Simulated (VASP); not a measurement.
# Zn16O17 (a cell with a defect) in VASP: single point with PBE0

Aim: the single point of Zn16O17 (a cell with a defect) with PBE0.

All numbers are computed with VASP 6.6.1; they aren't measurements. Logs are shortened: lines on timing, memory, paths and dates and some standing lists are left out, and cuts for length are marked.

## Step 1: The cell of the first run

The cell holds a defect, 33 atoms: a = 6.560 Å, b = 6.560 Å, c = 10.588 Å, α = 90.00°, β = 90.00°, γ = 120.00°.

## Step 2: Single point, PBE0

Input file POSCAR:

```
Zn16O17
1.0
    6.5598299800      0.0000000000      0.0000000000
   -3.2799149900      5.6809794100      0.0000000000
    0.0000000000      0.0000000000     10.5880969600
Zn O
16 17
Direct
    0.3355872000      0.1882709100      0.2512975600
    0.1630988500      0.3369669700      0.0007867000
    0.3283846500      0.1706322900      0.7484898500
    0.1543747100      0.3271961200      0.5005951400
    0.3452126300      0.6614131500      0.2631932000
    0.1626953400      0.8354439300     -0.0207569200
    0.3269651400      0.6635082500      0.7446724000
    0.1603445300      0.8357574800      0.5021548200
    0.8299582500      0.1748029600      0.2455198800
    0.6604427700      0.3363809700      0.0007701900
    0.8272625600      0.1678519500      0.7553443600
    0.6582633000      0.3269924200      0.5009329100
    0.7986686800      0.6595535500      0.2628959900
    0.6594533600      0.8299860600     -0.0026524700
    0.8242655700      0.6636461100      0.7453290100
    0.6642333000      0.8421500400      0.5042874200
    0.3256616800      0.1655872100      0.4362284400
    0.1660159000      0.3513738700      0.1880651100
    0.3311217400      0.1755711800      0.9336202400
    0.1555906300      0.3292521600      0.6854879700
    0.3277013500      0.6660185500      0.4463395900
    0.3022007200      0.8815324800      0.1643424600
    0.3286003300      0.6628763300      0.9286653400
    0.1613497800      0.8353584400      0.6877912800
    0.8262841600      0.1670335400      0.4328078200
    0.6682055200      0.3493002600      0.1882182600
    0.8275236700      0.1682744700      0.9417774100
    0.6601368700      0.3294637500      0.6859545100
    0.8235628300      0.6653024900      0.4461493700
    0.6642819400      0.8448300000      0.1839644800
    0.8244438300      0.6632947800      0.9296190500
    0.6628191800      0.8375370500      0.6886292000
    0.0628387100     -0.1151725900      0.1665087100
```

Input file INCAR.step1:

```
SYSTEM = Zn16O17
  PREC = Accurate
  ENCUT = 520
  EDIFF = 1E-5
  ISMEAR = -1
  SIGMA = 0.01
  LREAL = Auto
  LASPH = .TRUE.
  NELM = 120
  ALGO = Normal
  ISIF = 2
  LWAVE = .TRUE.
  GGA = PE
  NBANDS = 169
  GGA_COMPAT = .FALSE.
```

Input file INCAR.step2:

```
SYSTEM = Zn16O17
  PREC = Accurate
  ENCUT = 520
  EDIFF = 1E-6
  ISMEAR = -1
  SIGMA = 0.01
  LREAL = Auto
  LASPH = .TRUE.
  NELM = 120
  ALGO = Normal
  ISIF = 2
  LWAVE = .FALSE.
  LCHARG = .TRUE.
  GGA = PE
  LHFCALC = .TRUE.
  AEXX = 0.25
  PRECFOCK = Fast
  LELF = .TRUE.
  LVHAR = .TRUE.
  ISTART = 1
  NBANDS = 169
  GGA_COMPAT = .FALSE.
```

Input file KPOINTS:

```
Automatic mesh
0
G
  1 1 1
  0 0 0
```

Potentials or basis: VASP PAW PBE potentials, release 64 (Zn, O).

Run with:

```
cat potpaw_PBE.64/Zn/POTCAR potpaw_PBE.64/O/POTCAR > POTCAR
cp INCAR.step1 INCAR
mpirun -np 1 vasp_gam > vasp.out
cp INCAR.step2 INCAR
mpirun -np 1 vasp_gam > vasp.out
```

OUTCAR:

```text
SYSTEM = Zn16O17
   PREC = Accurate
   ENCUT = 520
   EDIFF = 1E-6
   ISMEAR = -1
   LREAL = Auto
   LASPH = .TRUE.
   NELM = 120
   ISIF = 2
   GGA = PE
   LHFCALC = .TRUE.
   AEXX = 0.25
   PRECFOCK = Fast
   ISTART = 1

 ion  position               nearest neighbor table
   1  0.336  0.188  0.251-  17 1.96  26 2.00  18 2.01  33 2.10  22 2.12
   2  0.163  0.337  0.001-  18 1.98  19 2.00  23 2.00  27 2.01
   3  0.328  0.171  0.748-  19 1.96  20 2.00  28 2.00  24 2.01
   4  0.154  0.327  0.501-  20 1.96  25 2.00  21 2.01  17 2.01
   5  0.345  0.661  0.263-  22 1.92  18 1.94  21 1.94  30 2.00  13 2.98
   6  0.163  0.835  0.979-  19 1.99  31 1.99  23 2.00  22 2.12  33 2.16
   7  0.327  0.664  0.745-  23 1.95  32 2.00  20 2.00  24 2.01
   8  0.160  0.836  0.502-  24 1.97  17 2.00  29 2.00  21 2.00
   9  0.830  0.175  0.246-  25 1.98  30 1.98  18 2.00  26 2.00
  10  0.660  0.336  0.001-  26 1.99  19 2.00  27 2.00  31 2.00
  11  0.827  0.168  0.755-  27 1.97  32 2.01  20 2.01  28 2.01
  12  0.658  0.327  0.501-  28 1.96  25 2.00  29 2.01  17 2.01
  13  0.799  0.660  0.263-  33 1.92  26 1.94  29 1.95  30 2.01   5 2.98
  14  0.659  0.830  0.997-  30 1.98  27 2.01  23 2.02  31 2.02
  15  0.824  0.664  0.745-  31 1.95  32 2.00  28 2.00  24 2.01
  16  0.664  0.842  0.504-  32 1.95  25 1.99  29 2.01  21 2.01
  17  0.326  0.166  0.436-   1 1.96   8 2.00  12 2.01   4 2.01
  18  0.166  0.351  0.188-   5 1.94   2 1.98   9 2.00   1 2.01
  19  0.331  0.176  0.934-   3 1.96   6 1.99  10 2.00   2 2.00
[... 12 lines left out ...]
  32  0.663  0.838  0.689-  16 1.95  15 2.00   7 2.00  11 2.01
  33  0.063  0.885  0.167-  22 1.58  13 1.92   1 2.10   6 2.16

  LATTYP: Found a hexagonal cell.
 ALAT       =     6.5598299800
 C/A-ratio  =     1.6140810040

  Lattice vectors:

 A1 = (   6.5598299800,   0.0000000000,   0.0000000000)
 A2 = (  -3.2799149900,   5.6809794100,   0.0000000000)
 A3 = (   0.0000000000,   0.0000000000,  10.5880969600)

Analysis of symmetry for initial positions (statically):
=====================================================================
 Subroutine PRICEL returns:
 Original cell was already a primitive cell.

 Routine SETGRP: Setting up the symmetry group for a
 hexagonal supercell.

 Subroutine GETGRP returns: Found  1 space group operations
 (whereof  1 operations were pure point group operations)
 out of a pool of 24 trial point group operations.

The static configuration has the point symmetry C_1 .

Analysis of symmetry for dynamics (positions and initial velocities):
=====================================================================
 Subroutine PRICEL returns:
 Original cell was already a primitive cell.

 Routine SETGRP: Setting up the symmetry group for a
 hexagonal supercell.

 Subroutine GETGRP returns: Found  1 space group operations
 (whereof  1 operations were pure point group operations)
 out of a pool of 24 trial point group operations.

The dynamic configuration has the point symmetry C_1 .

 Subroutine INISYM returns: Found  1 space group operations
 (whereof  1 operations are pure point group operations),
 and found     1 'primitive' translations

----------------------------------------------------------------------------------------

                                     Primitive cell

  volume of cell :     394.5788

  direct lattice vectors                    reciprocal lattice vectors
     6.559829980  0.000000000  0.000000000     0.152442975  0.088012993  0.000000000
    -3.279914990  5.680979410  0.000000000     0.000000000  0.176025986  0.000000000
     0.000000000  0.000000000 10.588096960     0.000000000  0.000000000  0.094445678

  length of vectors
     6.559829980  6.559829982 10.588096960     0.176025986  0.176025986  0.094445678

  position of ions in fractional coordinates (direct lattice)
     0.335587200  0.188270910  0.251297560
     0.163098850  0.336966970  0.000786700
     0.328384650  0.170632290  0.748489850
     0.154374710  0.327196120  0.500595140
     0.345212630  0.661413150  0.263193200
     0.162695340  0.835443930  0.979243080
[... 25 lines left out ...]
     0.662819180  0.837537050  0.688629200
     0.062838710  0.884827410  0.166508710

  ion indices of the primitive-cell ions
   primitive index   ion index
                 1           1
                 2           2
                 3           3
                 4           4
                 5           5
                 6           6
[... 25 lines left out ...]
                32          32
                33          33

----------------------------------------------------------------------------------------

 KPOINTS: Automatic mesh

Automatic generation of k-mesh.
 Grid dimensions read from file:
 generate k-points for:    1    1    1

 Generating k-lattice:

  Cartesian coordinates                     Fractional coordinates (reciprocal lattice)
     0.152442975  0.088012993  0.000000000     1.000000000  0.000000000  0.000000000
     0.000000000  0.176025986  0.000000000     0.000000000  1.000000000  0.000000000
     0.000000000  0.000000000  0.094445678     0.000000000  0.000000000  1.000000000

  Length of vectors
     0.176025986  0.176025986  0.094445678

  Shift w.r.t. Gamma in fractional coordinates (k-lattice)
     0.000000000  0.000000000  0.000000000

 Subroutine IBZKPT returns following result:
 ===========================================

 Found      1 irreducible k-points:

 Following reciprocal coordinates:
            Coordinates               Weight
  0.000000  0.000000  0.000000      1.000000
   k-points           NKPTS =      1   k-points in BZ     NKDIM =      1   number of bands    NBANDS=    169
   number of dos      NEDOS =    301   number of ions     NIONS =     33
   total plane-waves  NPLWV = 200000
   dimension x,y,z NGX =    50 NGY =   50 NGZ =   80
   dimension x,y,z NGXF=   100 NGYF=  100 NGZF=  160
   ions per type =              16  17
   NGX,Y,Z   is equivalent  to a cutoff of  12.67, 12.67, 12.56 a.u.
   NGXF,Y,Z  is equivalent  to a cutoff of  25.34, 25.34, 25.12 a.u.
 SYSTEM =  Zn16O17
   PREC   = accura    normal or accurate (medium, high low for compatibility)
   ISTART =      1    job   : 0-new  1-cont  2-samecut
   ICHARG =      0    charge: 1-file 2-atom 10-const
   ISPIN  =      1    spin polarized calculation?
   LNONCOLLINEAR =      F non collinear calculations
   LSORBIT =      F    spin-orbit coupling
   LASPH  =      T    aspherical Exc in radial PAW
   ENCUT  =  520.0 eV  38.22 Ry    6.18 a.u.  12.20 12.20 19.69*2*pi/ulx,y,z
   NELM   =    120;   NELMIN=  2; NELMDL=  0     # of ELM steps
   EDIFF  = 0.1E-05   stopping-criterion for ELM
   LREAL  =      T    real-space projection
   EDIFFG = 0.1E-04   stopping-criterion for IOM
   NSW    =      0    number of steps for IOM
   IBRION =     -1    ionic relax: 0-MD 1-quasi-New 2-CG
   NFREE  =      0    steps in history (QN), initial steepest desc. (CG)
   ISIF   =      2    stress and relaxation
   ISYM   =      3    0-nonsym 1-usesym 2-fastsym
   POTIM  = 0.5000    time-step for ionic-motion
   TEBEG  =    0.0;   TEEND  =   0.0 temperature during run
   PSTRESS=    0.0 pullay stress
   NELECT =     294.0000    total number of electrons
   NUPDOWN=      -1.0000    fix difference up-down
   EMIN   =  10.00;   EMAX   =-10.00  energy-range for DOS
   EFERMI =   0.00;   METHOD = LEGACY
   ISMEAR =    -1;   SIGMA  =   0.01  broadening in eV -4-tet -1-fermi 0-gaus
   EFERMI_NEDOS =   21; number of points for ismear=-14 and -15
   IALGO  =     38    algorithm
   IMIX   =      1    mixing-type and parameters
     AMIX     =   0.40;   BMIX     =  1.00
     AMIX_MAG =   1.60;   BMIX_MAG =  1.00
  volume/ion in A,a.u.               =      11.96        80.69
  Fermi-wavevector in a.u.,A,eV,Ry     =   1.484155  2.804647 29.969787  2.202717
  Thomas-Fermi vector in A             =   2.597727
   LORBIT       =      0    0 simple, 1 ext, 2 COOP (PROOUT), +10 PAW based schemes
   GGA     = PE    functional components
   LHFCALC =     T    Hartree Fock is set to
   PRECFOCK=fast      Normal, Fast or Accurate (Low or Medium for compatibility)
   ENCUT4O =  -1.0   cutoff for four orbital integrals eV
   NKREDX  =     1    reduce k-point grid by
   NKREDY  =     1    reduce k-point grid by
   NKREDZ  =     1    reduce k-point grid by
   AEXX    =    0.2500 exact exchange contribution
   HFSCREEN=    0.0000 screening length (either q_TF or 0.3 A-1)
   HFSCREENC=   0.0000 screening length for correlation (either q_TF or 0.3 A-1)
   ENCUTFOCK=  -1.0 apply spherical cutoff to Coloumb kernel
   IVDW    =     0    specifies the selected vdW correction
   LEPSILON=     F    determine dielectric tensor
   LRPA    =     F    only Hartree local field effects (RPA)
 non-spin polarized calculation
  energy-cutoff  :      520.00
  volume of cell :      394.58
 maximum number of plane-waves:      5306
 NGX is ok and might be reduce to    50
  NGX = 28; NGY = 28; NGZ = 42

 number of electron     294.0000051 magnetization

 Free energy of the ion-electron system (eV)
  ---------------------------------------------------
  ext. energy  EPLUGINS =         0.00000000
  ---------------------------------------------------
  free energy    TOTEN  =      -194.21083099 eV

  energy without entropy =     -194.21083099  energy(sigma->0) =     -194.21083099

 E-fermi :  -0.2223     XC(G=0):  -8.4478

 val. band max:       -0.5365499569   @ k =   0.0000   0.0000   0.0000
 cond. band min:       2.8437991154   @ k =   0.0000   0.0000   0.0000
 fundamental gap:      3.3803490723
 Fermi energy:        -0.2222995674

 k-point     1 :       0.0000    0.0000    0.0000
  band No.  band energies     occupation
      1     -22.4192      2.00000
      2     -19.7352      2.00000
      3     -19.3811      2.00000
      4     -19.2894      2.00000
      5     -19.2019      2.00000
      6     -19.1493      2.00000
[... 151 lines left out ...]
    158       7.9352      0.00000
    159       7.9444      0.00000
 [bands above 159 left out]

------------------------ aborting loop because EDIFF is reached ----------------------------------------

  FORCE on cell =-STRESS in cart. coord.  units (eV):
  Direction    XX          YY          ZZ          XY          YZ          ZX
  --------------------------------------------------------------------------------------
  -------------------------------------------------------------------------------------
  Total        0.3418907      5.1724585     -5.6556257     -0.0468431     -0.3150582     -0.1277574
  in kB        1.3882387     21.0026401    -22.9645285     -0.1902052     -1.2792861     -0.5187559
  external PRESSURE =      -0.1912166 kB  Pullay stress =       0.0000000 kB

 VOLUME and BASIS-vectors are now :
 -----------------------------------------------------------------------------
  energy-cutoff  :      520.00
  volume of cell :      394.58
      direct lattice vectors                 reciprocal lattice vectors
     6.559829980  0.000000000  0.000000000     0.152442975  0.088012993  0.000000000
    -3.279914990  5.680979410  0.000000000     0.000000000  0.176025986  0.000000000
     0.000000000  0.000000000 10.588096960     0.000000000  0.000000000  0.094445678

 POSITION                                       TOTAL-FORCE (eV/Angst)
 -----------------------------------------------------------------------------------
      1.58388      1.06956      2.66076         0.003632     -0.040558     -0.120889
     -0.03532      1.91430      0.00833        -0.007672     -0.006163     -0.028940
      1.59449      0.96936      7.92508         0.001874     -0.006959     -0.015893
     -0.06050      1.85879      5.30035        -0.001460      0.018587     -0.022400
      0.09516      3.75747      2.78672         0.057769     -0.000781     -0.120009
     -1.67293      4.74614     10.36832         0.000185      0.018130      0.024246
[... 25 lines left out ...]
      1.60093      4.75803      7.29127        -0.003472     -0.000168      0.005787
     -2.48995      5.02669      1.76301         0.940922      0.024963      0.011307
 -----------------------------------------------------------------------------------
    total drift:                                0.003683     -0.018158      0.015717

  FREE ENERGIE OF THE ION-ELECTRON SYSTEM (eV)
  ---------------------------------------------------
  free  energy   TOTEN  =      -194.2108309898 eV

  energy  without entropy=     -194.2108309898  energy(sigma->0) =     -194.21083099
```

Run time: 19 min. Hardware: 1 thread of AMD EPYC, shared host; peak memory 0.48 GiB.

Results:

```yaml
Free_energy: -194.2108 eV
Pressure: 0.0 GPa
Largest_force: 0.945 eV/Å
Band_gap_on_the_k_mesh: 3.38 eV
```

Forces on the atoms (eV/Å):
```
Zn   0.004 -0.041 -0.121
Zn  -0.008 -0.006 -0.029
Zn   0.002 -0.007 -0.016
Zn  -0.001  0.019 -0.022
Zn   0.058 -0.001 -0.120
Zn   0.000  0.018  0.024
Zn   0.000  0.012 -0.012
Zn   0.005 -0.015 -0.002
Zn   0.000 -0.060 -0.090
Zn   0.006 -0.001 -0.023
Zn  -0.002 -0.010 -0.025
Zn   0.004  0.017 -0.024
Zn  -0.047  0.004 -0.111
Zn   0.000  0.023  0.032
Zn   0.000  0.011 -0.010
Zn  -0.002 -0.021 -0.015
O   -0.005  0.013  0.025
O    0.041  0.023  0.102
O   -0.001 -0.010 -0.010
O    0.011  0.006  0.023
O    0.007  0.006 -0.016
O   -0.942  0.055  0.054
O   -0.021 -0.003  0.015
O   -0.004  0.000  0.018
O    0.003 -0.002  0.091
O   -0.043  0.038  0.096
O    0.004  0.012 -0.022
O   -0.005  0.001  0.013
O   -0.012  0.006 -0.019
O    0.000 -0.102  0.161
O    0.008 -0.008  0.015
O   -0.003  0.000  0.006
O    0.941  0.025  0.011
```

Stress tensor (GPa, compression positive):
```
 0.14 -0.02 -0.05
-0.02  2.10 -0.13
-0.05 -0.13 -2.30
```

Caveat: the k points lie up to 1.11 Å⁻¹ apart, too coarse for converged energies, forces and pressures; the PAW data sets were made with another functional, which shifts forces and pressure a little.
